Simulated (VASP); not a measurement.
# Mn (P6_3/mmc) in VASP: single point with PBEsol

Aim: the single point of Mn with PBEsol.

Everything below comes from runs of VASP 6.6.1. Logs are shortened: lines on timing, memory, paths and dates and some standing lists are left out, and cuts for length are marked.

## (1) The cell of the first run

Symmetry: P6_3/mmc, No. 194, hexagonal system. Conventional cell: a = 2.474 Å, b = 2.474 Å, c = 8.213 Å, α = 90.00°, β = 90.00°, γ = 120.00°. Mn (site symmetry 3m) has 10 Mn at 1.93 to 2.60 Å within 2.7 Å.

This isn't the form of Mn at room conditions, which is a 58-atom cubic cell.

## (2) Single point, PBEsol

Input file INCAR:

```
SYSTEM = Mn
PREC = Accurate ; ENCUT = 680
EDIFF = 1E-6 ; ISMEAR = 0
SIGMA = 0.1 ; LREAL = .FALSE.
LASPH = .TRUE. ; NELM = 120
ALGO = Normal ; ISIF = 2
LWAVE = .FALSE. ; LCHARG = .TRUE.
GGA = PS ; LELF = .TRUE.
LVHAR = .TRUE. ; NBANDS = 38
GGA_COMPAT = .FALSE.
```

Input file KPOINTS:

```
Automatic mesh
0
G
  18 18 6
  0 0 0
```

Input file POSCAR:

```
Mn
1.0
    2.4741440545      0.0000000000      0.0000000000
   -1.2370720272      2.1426716039      0.0000000000
    0.0000000000      0.0000000000      8.2125830583
Mn
4
Direct
    0.6666666667      0.3333333333      0.1323706938
    0.3333333333      0.6666666667      0.6323706938
    0.6666666667      0.3333333333      0.3676293062
    0.3333333333      0.6666666667      0.8676293062
```

Potentials or basis: VASP PAW PBE potentials, release 64 (Mn_sv).

On the command line:

```console
$ cat potpaw_PBE.64/Mn_sv/POTCAR > POTCAR
$ mpirun -np 1 vasp_std > vasp.out
```

OUTCAR:

```text
SYSTEM = Mn
   PREC = Accurate
   ENCUT = 680
   EDIFF = 1E-6
   ISMEAR = 0
   LREAL = .FALSE.
   LASPH = .TRUE.
   NELM = 120
   ISIF = 2
   GGA = PS

 ion  position               nearest neighbor table
   1  0.667  0.333  0.132-   3 1.93   4 2.60   4 2.60   4 2.60
   2  0.333  0.667  0.632-   4 1.93   3 2.60   3 2.60   3 2.60
   3  0.667  0.333  0.368-   1 1.93   2 2.60   2 2.60   2 2.60
   4  0.333  0.667  0.868-   2 1.93   1 2.60   1 2.60   1 2.60

  LATTYP: Found a hexagonal cell.
 ALAT       =     2.4741440545
 C/A-ratio  =     3.3193633343

  Lattice vectors:

 A1 = (   2.4741440545,   0.0000000000,   0.0000000000)
 A2 = (  -1.2370720272,   2.1426716039,   0.0000000000)
 A3 = (   0.0000000000,   0.0000000000,   8.2125830583)

Analysis of symmetry for initial positions (statically):
=====================================================================
 Subroutine PRICEL returns:
 Original cell was already a primitive cell.

 Routine SETGRP: Setting up the symmetry group for a
 hexagonal supercell.

 Subroutine GETGRP returns: Found 24 space group operations
 (whereof 12 operations were pure point group operations)
 out of a pool of 24 trial point group operations.

The static configuration has the point symmetry D_3d.
 The point group associated with its full space group is D_6h.

Analysis of symmetry for dynamics (positions and initial velocities):
=====================================================================
 Subroutine PRICEL returns:
 Original cell was already a primitive cell.

 Routine SETGRP: Setting up the symmetry group for a
 hexagonal supercell.

 Subroutine GETGRP returns: Found 24 space group operations
 (whereof 12 operations were pure point group operations)
 out of a pool of 24 trial point group operations.

The dynamic configuration has the point symmetry D_3d.
 The point group associated with its full space group is D_6h.

 Subroutine INISYM returns: Found 24 space group operations
 (whereof 12 operations are pure point group operations),
 and found     1 'primitive' translations

----------------------------------------------------------------------------------------

                                     Primitive cell

  volume of cell :      43.5372

  direct lattice vectors                    reciprocal lattice vectors
     2.474144054  0.000000000  0.000000000     0.404180184  0.233353538  0.000000000
    -1.237072027  2.142671604  0.000000000     0.000000000  0.466707076  0.000000000
     0.000000000  0.000000000  8.212583058     0.000000000  0.000000000  0.121764370

  length of vectors
     2.474144054  2.474144055  8.212583058     0.466707076  0.466707076  0.121764370

  position of ions in fractional coordinates (direct lattice)
     0.666666667  0.333333333  0.132370694
     0.333333333  0.666666667  0.632370694
     0.666666667  0.333333333  0.367629306
     0.333333333  0.666666667  0.867629306

  ion indices of the primitive-cell ions
   primitive index   ion index
                 1           1
                 2           2
                 3           3
                 4           4

----------------------------------------------------------------------------------------

 KPOINTS: Automatic mesh

Automatic generation of k-mesh.
 Grid dimensions read from file:
 generate k-points for:   18   18    6

 Generating k-lattice:

  Cartesian coordinates                     Fractional coordinates (reciprocal lattice)
     0.022454455  0.012964085  0.000000000     0.055555556  0.000000000  0.000000000
     0.000000000  0.025928171  0.000000000     0.000000000  0.055555556  0.000000000
     0.000000000  0.000000000  0.020294062     0.000000000  0.000000000  0.166666667

  Length of vectors
     0.025928171  0.025928171  0.020294062

  Shift w.r.t. Gamma in fractional coordinates (k-lattice)
     0.000000000  0.000000000  0.000000000

 Subroutine IBZKPT returns following result:
 ===========================================

 Found    148 irreducible k-points:

 Following reciprocal coordinates:
            Coordinates               Weight
  0.000000  0.000000  0.000000      1.000000
  0.055556  0.000000  0.000000      6.000000
  0.111111  0.000000  0.000000      6.000000
  0.166667  0.000000  0.000000      6.000000
  0.222222  0.000000  0.000000      6.000000
  0.277778  0.000000  0.000000      6.000000
[... 16 lines left out ...]
  0.333333  0.111111  0.000000     12.000000
  0.388889  0.111111  0.000000     12.000000
 [... further k-points ...]
   k-points           NKPTS =    148   k-points in BZ     NKDIM =    148   number of bands    NBANDS=     38
   number of dos      NEDOS =    301   number of ions     NIONS =      4
   total plane-waves  NPLWV =  40320
   dimension x,y,z NGX =    24 NGY =   24 NGZ =   70
   dimension x,y,z NGXF=    48 NGYF=   48 NGZF=  140
   ions per type =               4
   NGX,Y,Z   is equivalent  to a cutoff of  16.13, 16.13, 14.17 a.u.
   NGXF,Y,Z  is equivalent  to a cutoff of  32.25, 32.25, 28.34 a.u.
 SYSTEM =  Mn
   PREC   = accura    normal or accurate (medium, high low for compatibility)
   ISTART =      0    job   : 0-new  1-cont  2-samecut
   ICHARG =      2    charge: 1-file 2-atom 10-const
   ISPIN  =      1    spin polarized calculation?
   LNONCOLLINEAR =      F non collinear calculations
   LSORBIT =      F    spin-orbit coupling
   LASPH  =      T    aspherical Exc in radial PAW
   ENCUT  =  680.0 eV  49.98 Ry    7.07 a.u.   5.26  5.26 17.46*2*pi/ulx,y,z
   NELM   =    120;   NELMIN=  2; NELMDL= -5     # of ELM steps
   EDIFF  = 0.1E-05   stopping-criterion for ELM
   LREAL  =      F    real-space projection
   EDIFFG = 0.1E-04   stopping-criterion for IOM
   NSW    =      0    number of steps for IOM
   IBRION =     -1    ionic relax: 0-MD 1-quasi-New 2-CG
   NFREE  =      0    steps in history (QN), initial steepest desc. (CG)
   ISIF   =      2    stress and relaxation
   ISYM   =      2    0-nonsym 1-usesym 2-fastsym
   POTIM  = 0.5000    time-step for ionic-motion
   TEBEG  =    0.0;   TEEND  =   0.0 temperature during run
   PSTRESS=    0.0 pullay stress
   NELECT =      60.0000    total number of electrons
   NUPDOWN=      -1.0000    fix difference up-down
   EMIN   =  10.00;   EMAX   =-10.00  energy-range for DOS
   EFERMI =   0.00;   METHOD = LEGACY
   ISMEAR =     0;   SIGMA  =   0.10  broadening in eV -4-tet -1-fermi 0-gaus
   EFERMI_NEDOS =   21; number of points for ismear=-14 and -15
   IALGO  =     38    algorithm
   IMIX   =      4    mixing-type and parameters
     AMIX     =   0.40;   BMIX     =  1.00
     AMIX_MAG =   1.60;   BMIX_MAG =  1.00
  volume/ion in A,a.u.               =      10.88        73.45
  Fermi-wavevector in a.u.,A,eV,Ry     =   1.821819  3.442738 45.158048  3.319023
  Thomas-Fermi vector in A             =   2.878104
   LORBIT       =      0    0 simple, 1 ext, 2 COOP (PROOUT), +10 PAW based schemes
   GGA     = PS    functional components
   LHFCALC =     F    Hartree Fock is set to
   AEXX    =    0.0000 exact exchange contribution
   IVDW    =     0    specifies the selected vdW correction
   LEPSILON=     F    determine dielectric tensor
   LRPA    =     F    only Hartree local field effects (RPA)
 non-spin polarized calculation
 Gauss-broadening in eV      SIGMA  =   0.10
  energy-cutoff  :      680.00
  volume of cell :       43.54
 maximum number of plane-waves:      1774
 NGX is ok and might be reduce to    24

 number of electron      59.9999972 magnetization

 Free energy of the ion-electron system (eV)
  ---------------------------------------------------
  ext. energy  EPLUGINS =         0.00000000
  ---------------------------------------------------
  free energy    TOTEN  =       -37.81082262 eV

  energy without entropy =      -37.78715615  energy(sigma->0) =      -37.79898938

 E-fermi :  13.7021     XC(G=0): -14.1583

 val. band max:       13.6921806206   @ k =   0.3889   0.1111   0.3333
 cond. band min:      13.7031703496   @ k =   0.4444   0.1111   0.3333
 fundamental gap:      0.0109897291
 Fermi energy:        13.7021220532

 k-point     1 :       0.0000    0.0000    0.0000
  band No.  band energies     occupation
      1     -65.4586      2.00000
      2     -65.4169      2.00000
      3     -65.0902      2.00000
      4     -65.0460      2.00000
      5     -35.1993      2.00000
      6     -34.9534      2.00000
[... 30 lines left out ...]
     37      15.2390      0.00000
     38      15.2390      0.00000

 k-point     2 :       0.0556    0.0000    0.0000
  band No.  band energies     occupation
      1     -65.4550      2.00000
      2     -65.4138      2.00000
      3     -65.0868      2.00000
      4     -65.0432      2.00000
      5     -35.1944      2.00000
      6     -34.9520      2.00000
[... 30 lines left out ...]
     37      15.1914      0.00000
     38      15.2170      0.00000

 k-point     3 :       0.1111    0.0000    0.0000
  band No.  band energies     occupation
      1     -65.4445      2.00000
      2     -65.4051      2.00000
      3     -65.0770      2.00000
      4     -65.0352      2.00000
      5     -35.1800      2.00000
      6     -34.9481      2.00000
[... 30 lines left out ...]
     37      15.1582      0.00000
     38      15.9003      0.00000

 k-point     4 :       0.1667    0.0000    0.0000
  band No.  band energies     occupation
      1     -65.4285      2.00000
      2     -65.3917      2.00000
      3     -65.0619      2.00000
      4     -65.0229      2.00000
      5     -35.1576      2.00000
      6     -34.9426      2.00000
[... 30 lines left out ...]
     37      15.0813      0.00000
     38      15.8336      0.00000
[... 703 lines left out ...]
      4     -64.9743      2.00000
      5     -35.0581      2.00000
      6     -34.9298      2.00000
[... 30 lines left out ...]
     37      15.7866      0.00000
     38      15.8323      0.00000

 k-point    23 :       0.3333    0.1111    0.0000
  band No.  band energies     occupation
      1     -65.3445      2.00000
      2     -65.3269      2.00000
      3     -64.9826      2.00000
      4     -64.9639      2.00000
      5     -35.0314      2.00000
      6     -34.9314      2.00000
[... 30 lines left out ...]
     37      16.2101      0.00000
     38      16.5528      0.00000

 k-point    24 :       0.3889    0.1111    0.0000
  band No.  band energies     occupation
      1     -65.3334      2.00000
      2     -65.3198      2.00000
      3     -64.9720      2.00000
      4     -64.9576      2.00000
      5     -35.0118      2.00000
      6     -34.9348      2.00000
[... 30 lines left out ...]
     37      16.4530      0.00000
     38      17.2844      0.00000

 [... further k-points ...]

------------------------ aborting loop because EDIFF is reached ----------------------------------------

  FORCE on cell =-STRESS in cart. coord.  units (eV):
  Direction    XX          YY          ZZ          XY          YZ          ZX
  --------------------------------------------------------------------------------------
  -------------------------------------------------------------------------------------
  Total       -0.3695198     -0.3695198      0.0243246     -0.0000000      0.0000000      0.0000000
  in kB      -13.5984028    -13.5984028      0.8951496     -0.0000000      0.0000000      0.0000000
  external PRESSURE =      -8.7672186 kB  Pullay stress =       0.0000000 kB

 VOLUME and BASIS-vectors are now :
 -----------------------------------------------------------------------------
  energy-cutoff  :      680.00
  volume of cell :       43.54
      direct lattice vectors                 reciprocal lattice vectors
     2.474144054  0.000000000  0.000000000     0.404180184  0.233353538  0.000000000
    -1.237072027  2.142671604  0.000000000     0.000000000  0.466707076  0.000000000
     0.000000000  0.000000000  8.212583058     0.000000000  0.000000000  0.121764370

 POSITION                                       TOTAL-FORCE (eV/Angst)
 -----------------------------------------------------------------------------------
      1.23707      0.71422      1.08711        -0.000000      0.000000     -0.113107
     -0.00000      1.42845      5.19340         0.000000     -0.000000     -0.113107
      1.23707      0.71422      3.01919        -0.000000      0.000000      0.113107
     -0.00000      1.42845      7.12548         0.000000     -0.000000      0.113107
 -----------------------------------------------------------------------------------
    total drift:                               -0.000000      0.000000     -0.000000

  FREE ENERGIE OF THE ION-ELECTRON SYSTEM (eV)
  ---------------------------------------------------
  free  energy   TOTEN  =       -37.8108226179 eV

  energy  without entropy=      -37.7871561455  energy(sigma->0) =      -37.79898938
```

Run time: 8.9 min. Hardware: 1 thread of Intel Xeon Platinum 8259CL at 2.50GHz (Skylake/Cascade Lake), shared host; peak memory 0.37 GiB.

What came out:

```yaml
Free_energy: -37.8108 eV
Pressure: -0.9 GPa
Largest_force: 0.113 eV/Å
Band_gap_on_the_k_mesh: zero (bands 30 and 31 overlap by 1.80 eV)
```

Forces on the atoms (eV/Å):
```
Mn   0.000  0.000 -0.113
Mn   0.000  0.000 -0.113
Mn   0.000  0.000  0.113
Mn   0.000  0.000  0.113
```

Stress tensor (GPa, compression positive):
```
-1.36  0.00  0.00
 0.00 -1.36  0.00
 0.00  0.00  0.09
```

Levels at points of the mesh, in eV from the Fermi level:
```csv
k point,band 28,band 29,band 30,band 31,band 32,band 33
"(0.00, 0.00, 0.00)",-0.60,-0.60,-0.57,-0.57,-0.42,-0.42
"(0.50, 0.00, 0.00)",-0.61,0.56,0.71,1.72,1.78,2.02
"(0.00, 0.00, 0.50)",-0.74,-0.74,-0.74,-0.43,-0.43,-0.23
"(0.50, 0.00, 0.50)",-0.77,0.64,0.64,1.48,1.48,1.76
```

Caveat: atoms lie so close that the PAW spheres overlap strongly, which falsifies energies and pressures; the PAW data sets were made with another functional, which shifts forces and pressure a little; the run has no spin polarisation. Spin polarisation is off, so any magnetic state and its effect on volume and gap are missing.
